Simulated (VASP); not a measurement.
# NbP (I4_1md) in VASP: notebook, part 2 of 2

VASP 6.6.1. Earlier steps stand in the parts before.

## 5. Single point, PBEsol

This run uses another cell than the first one, of 15.78 Å³/atom, 0.961 times its volume.

INCAR reads:

```
PREC     = Accurate       # precision mode
ENCUT    = 520            # plane-wave cutoff, eV
EDIFF    = 1E-6           # SCF threshold, eV
ISMEAR   = -1             # smearing method
SIGMA    = 0.05           # smearing width, eV
LREAL    = F              # projectors in reciprocal space
LASPH    = T              # aspherical terms in the spheres
NELM     = 60             # most SCF steps
ALGO     = Normal         # electronic algorithm
ISIF     = 2              # what is computed and relaxed
LWAVE    = F              # write WAVECAR
LCHARG   = F              # write CHGCAR
GGA      = PS             # functional
NBANDS   = 26             # bands
```

KPOINTS reads:

```
regular mesh
0
Gamma
  9 9 9
```

POSCAR reads:

```
NbP
1.0
   -1.6749232544      1.6749232544      5.6253060124
    1.6749232544     -1.6749232544      5.6253060124
    1.6749232544      1.6749232544     -5.6253060124
Nb P
2 2
Direct
    0.2498808000      0.7498808000      0.5000000000
    0.4998808000      0.4998808000      0.0000000000
    0.8327477700      0.3327477700      0.5000000000
    0.0827477700      0.0827477700      0.0000000000
```

Potentials or basis: VASP PAW PBE potentials, release 64 (Nb_sv, P).

Started as:

```sh
$ cat potpaw_PBE.64/Nb_sv/POTCAR potpaw_PBE.64/P/POTCAR > POTCAR
$ mpirun -np 1 vasp_std > vasp.out
```

OUTCAR:

```text
PREC = Accurate
   ENCUT = 520
   EDIFF = 1E-6
   ISMEAR = -1
   LREAL = F
   LASPH = T
   NELM = 60
   ISIF = 2
   GGA = PS

 ion  position               nearest neighbor table
   1  0.250  0.750  0.500-   4 2.52   4 2.52   3 2.55   3 2.55   3 2.55   3 2.55
   2  0.500  0.500  0.000-   3 2.52   3 2.52   4 2.55   4 2.55   4 2.55   4 2.55
   3  0.833  0.333  0.500-   2 2.52   2 2.52   1 2.55   1 2.55   1 2.55   1 2.55
   4  0.083  0.083  0.000-   1 2.52   1 2.52   2 2.55   2 2.55   2 2.55   2 2.55

  LATTYP: Found a body centered tetragonal cell.
 ALAT       =     3.3498465088
 C/A-ratio  =     3.3585455319

  Lattice vectors:

 A1 = (  -1.6749232544,   1.6749232544,   5.6253060124)
 A2 = (   1.6749232544,  -1.6749232544,   5.6253060124)
 A3 = (   1.6749232544,   1.6749232544,  -5.6253060124)

Analysis of symmetry for initial positions (statically):
=====================================================================
 Subroutine PRICEL returns:
 Original cell was already a primitive cell.

 Routine SETGRP: Setting up the symmetry group for a
 body centered tetragonal supercell.

 Subroutine GETGRP returns: Found  8 space group operations
 (whereof  4 operations were pure point group operations)
 out of a pool of 16 trial point group operations.

The static configuration has the point symmetry C_2v.
 The point group associated with its full space group is C_4v.

Analysis of symmetry for dynamics (positions and initial velocities):
=====================================================================
 Subroutine PRICEL returns:
 Original cell was already a primitive cell.

 Routine SETGRP: Setting up the symmetry group for a
 body centered tetragonal supercell.

 Subroutine GETGRP returns: Found  8 space group operations
 (whereof  4 operations were pure point group operations)
[... 123 lines left out ...]
   EFERMI_NEDOS =   21; number of points for ismear=-14 and -15
   IALGO  =     38    algorithm
   IMIX   =      4    mixing-type and parameters
     AMIX     =   0.40;   BMIX     =  1.00
     AMIX_MAG =   1.60;   BMIX_MAG =  1.00
  volume/ion in A,a.u.               =      15.78       106.50
  Fermi-wavevector in a.u.,A,eV,Ry     =   1.357616  2.565523 25.077193  1.843122
  Thomas-Fermi vector in A             =   2.484519
   LORBIT       =      0    0 simple, 1 ext, 2 COOP (PROOUT), +10 PAW based schemes
   GGA     = PS    functional components
   LHFCALC =     F    Hartree Fock is set to
   AEXX    =    0.0000 exact exchange contribution
   IVDW    =     0    specifies the selected vdW correction
   LEPSILON=     F    determine dielectric tensor
   LRPA    =     F    only Hartree local field effects (RPA)
 non-spin polarized calculation
  energy-cutoff  :      520.00
  volume of cell :       63.12
 maximum number of plane-waves:      1715
 NGX is ok and might be reduce to    48
   NGX = 23   NGY = 23   NGZ = 23

 number of electron      36.0000001 magnetization

 Free energy of the ion-electron system (eV)
  ---------------------------------------------------
  ext. energy  EPLUGINS =         0.00000000
  ---------------------------------------------------
  free energy    TOTEN  =       -37.81614411 eV

  energy without entropy =      -37.80913028  energy(sigma->0) =      -37.81263720

 E-fermi :  10.7373     XC(G=0): -12.2001

 val. band max:       10.6920193035   @ k =   0.4444   0.0000  -0.0000
 cond. band min:      10.7504209806   @ k =  -0.3333   0.4444   0.3333
 fundamental gap:      0.0584016771
 Fermi energy:        10.7372561112

 k-point     1 :       0.0000    0.0000    0.0000
  band No.  band energies     occupation
      1     -44.0489      2.00000
      2     -44.0035      2.00000
      3     -20.3722      2.00000
      4     -20.1615      2.00000
      5     -20.1615      2.00000
      6     -20.0007      2.00000
[... 685 lines left out ...]
     25      16.6951      0.00000
     26      17.0902      0.00000

 [... further k-points ...]

------------------------ aborting loop because EDIFF is reached ----------------------------------------

  FORCE on cell =-STRESS in cart. coord.  units (eV):
  Direction    XX          YY          ZZ          XY          YZ          ZX
  --------------------------------------------------------------------------------------
  -------------------------------------------------------------------------------------
  Total       -1.7215458     -1.7215458     -0.3490040      0.0000000      0.0000000      0.0000000
  in kB      -43.6951465    -43.6951465     -8.8581911      0.0000000      0.0000000      0.0000000
  external PRESSURE =     -32.0828281 kB  Pullay stress =       0.0000000 kB

 VOLUME and BASIS-vectors are now :
 -----------------------------------------------------------------------------
  energy-cutoff  :      520.00
  volume of cell :       63.12
      direct lattice vectors                 reciprocal lattice vectors
    -1.674923254  1.674923254  5.625306012     0.000000000  0.298521140  0.088884053
     1.674923254 -1.674923254  5.625306012     0.298521140  0.000000000  0.088884053
     1.674923254  1.674923254 -5.625306012     0.298521140  0.298521140  0.000000000

 POSITION                                       TOTAL-FORCE (eV/Angst)
 -----------------------------------------------------------------------------------
      1.67492      0.00000      2.81131        -0.000000      0.000000      0.148330
      0.00000      0.00000      5.62396         0.000000     -0.000000      0.148330
      0.00000      1.67492      3.74362        -0.000000     -0.000000     -0.148330
      0.00000      0.00000      0.93096        -0.000000     -0.000000     -0.148330
 -----------------------------------------------------------------------------------
    total drift:                                0.000000      0.000000     -0.000233

  FREE ENERGIE OF THE ION-ELECTRON SYSTEM (eV)
  ---------------------------------------------------
  free  energy   TOTEN  =       -37.8161441125 eV

  energy  without entropy=      -37.8091302841  energy(sigma->0) =      -37.81263720
```

Wall time 4.1 min (1 thread of AMD EPYC 9R45 (Zen 5), shared host); peak memory 0.35 GiB.

Results:

| Item | Value |
| --- | --- |
| Free energy | -37.8161 eV |
| Pressure | -3.2 GPa |
| Largest force | 0.148 eV/Å |

Forces in eV/Å, atoms in the order of the input:
```
Nb   0.000  0.000  0.148
Nb   0.000  0.000  0.148
P    0.000  0.000 -0.148
P    0.000  0.000 -0.148
```

Caveat: the PAW data sets were made with another functional, which shifts forces and pressure a little.

## 6. Single point, PBEsol

This run uses another cell than the first one, of 15.94 Å³/atom, 0.971 times its volume.

INCAR reads:

```
  PREC = Accurate
  ENCUT = 520
  EDIFF = 1E-6
  ISMEAR = -1
  SIGMA = 0.05
  LREAL = F
  LASPH = T
  NELM = 60
  ALGO = Normal
  ISIF = 2
  LWAVE = F
  LCHARG = F
  GGA = PS
  NBANDS = 26
```

KPOINTS is that of step 5.

POSCAR reads:

```
NbP
1.0
   -1.6749232544      1.6749232544      5.6827070941
    1.6749232544     -1.6749232544      5.6827070941
    1.6749232544      1.6749232544     -5.6827070941
Nb P
2 2
Direct
    0.2498808000      0.7498808000      0.5000000000
    0.4998808000      0.4998808000      0.0000000000
    0.8327477700      0.3327477700      0.5000000000
    0.0827477700      0.0827477700      0.0000000000
```

Potentials or basis: VASP PAW PBE potentials, release 64 (Nb_sv, P).

Started as:

```sh
$ cat potpaw_PBE.64/Nb_sv/POTCAR potpaw_PBE.64/P/POTCAR > POTCAR
$ mpirun -np 1 vasp_std > vasp.out
```

Wall time 3.7 min (1 thread of AMD EPYC 9R45 (Zen 5), shared host); peak memory 0.34 GiB.

It converged, with:

| Item | Value |
| --- | --- |
| Free energy | -37.8070 eV |
| Pressure | -4.9 GPa |
| Largest force | 0.076 eV/Å |

Forces on the atoms (eV/Å):
```
Nb   0.000  0.000  0.076
Nb   0.000  0.000  0.076
P    0.000  0.000 -0.076
P    0.000  0.000 -0.076
```

Stress tensor (GPa, compression positive):
```
-5.49  0.00  0.00
 0.00 -5.49  0.00
 0.00  0.00 -3.86
```

Levels at points of the mesh, in eV from the Fermi level:
| k point | band 15 | band 16 | band 17 | band 18 | band 19 | band 20 | band 21 | band 22 |
| --- | --- | --- | --- | --- | --- | --- | --- | --- |
| (0.00, 0.00, 0.00) | -2.16 | -1.70 | -1.38 | -1.38 | 0.78 | 1.60 | 2.69 | 3.14 |

Caveat: the PAW data sets were made with another functional, which shifts forces and pressure a little.

## 7. Overview

```csv
level,potentials or basis,cell,k mesh,gap on the mesh (eV),pressure (GPa),largest force (eV/Å)
LDA,"VASP PAW LDA potentials, release 64 (Nb_sv, P)","a = 6.251 Å, angles 148.7, 148.7, 44.8°, 4 atoms",11 × 11 × 11,none,-12.7,0.01
PBEsol,"VASP PAW PBE potentials, release 64 (Nb_sv, P)","a = 6.291 Å, angles 148.7, 148.7, 44.8°, 4 atoms",11 × 11 × 11,none,-12.9,-
PBEsol,"VASP PAW PBE potentials, release 64 (Nb_sv, P)","a = 6.331 Å, angles 148.7, 148.7, 44.8°, 4 atoms",11 × 11 × 11,none,-15.6,-
PBEsol,"VASP PAW PBE potentials, release 64 (Nb_sv, P)","a = 6.104 Å, angles 148.1, 148.1, 45.7°, 4 atoms",9 × 9 × 9,-,-3.2,0.15
PBEsol,"VASP PAW PBE potentials, release 64 (Nb_sv, P)","a = 6.157 Å, angles 148.4, 148.4, 45.3°, 4 atoms",9 × 9 × 9,-,-4.9,0.08
```

Alike in all rows: task single point; no spin polarisation; cutoff (eV) 520; smearing fermi-dirac 0.05 eV.

Caveats: the PAW data sets were made with another functional, which shifts forces and pressure a little (some runs).

Total energies depend on the potentials used, so only differences within one code and one set of settings carry meaning.
